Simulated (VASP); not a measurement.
Write the native input for VASP 6.6.1 that does the following.

```
Task                   : single point
Functional             : PBE
Potentials or basis    : VASP PAW PBE potentials, release 64 (In_d, As)
Cutoff                 : 520 eV
k mesh                 : 7 × 7 × 9
Occupations            : fermi-dirac, width 0.05 eV
Spin                   : no spin polarisation
Dipole correction      : no
Further INCAR settings : ALGO = Normal; EDIFF = 1e-06; NBANDS = 16
```

The structure of InAs lies in POSCAR:

```
InAs
1.0
    4.7312200000      0.0000000000      0.0000000000
   -2.3656100000      4.0973600000      0.0000000000
    0.0000000000      0.0000000000      2.9108900000
In As
1 1
Direct
   -0.0054930000     -0.0124610000     -0.0164590000
    0.6730470000      0.3362680000      0.0108540000
```

This cell differs from its parent crystal: atoms moved at random.

These files were run (other wordings do the same):

INCAR

```
PREC     = Accurate       # precision mode
ENCUT    = 520            # plane-wave cutoff, eV
EDIFF    = 1E-6           # SCF threshold, eV
ISMEAR   = -1             # smearing method
SIGMA    = 0.05           # smearing width, eV
LREAL    = F              # projectors in reciprocal space
LASPH    = T              # aspherical terms in the spheres
NELM     = 60             # most SCF steps
ALGO     = Normal         # electronic algorithm
ISIF     = 2              # what is computed and relaxed
LWAVE    = F              # write WAVECAR
LCHARG   = T              # write CHGCAR
GGA      = PE             # functional
LELF     = T              # ELF
LVHAR    = T            
NBANDS   = 16             # bands
```

KPOINTS

```
Automatic mesh
0
Gamma
  7 7 9
```

Potentials or basis: VASP PAW PBE potentials, release 64 (In_d, As).

The run is started by

```console
$ cat potpaw_PBE.64/In_d/POTCAR potpaw_PBE.64/As/POTCAR > POTCAR
$ mpirun -np 1 vasp_std > vasp.out
```

It gave:

The pressure is 2.1 GPa and the largest force is 0.403 eV/Å. The band gap on the k mesh is zero (band 9 reaches 5.89 eV, above the bottom of band 10 at 3.73 eV).

Caveat: the cell differs from its parent crystal (atoms moved at random); spin-orbit coupling is left out, which moves the levels of the heavy elements.

It took 100 s on 1 thread of AMD EPYC 7R13, on a shared host, peak memory 0.34 GiB.
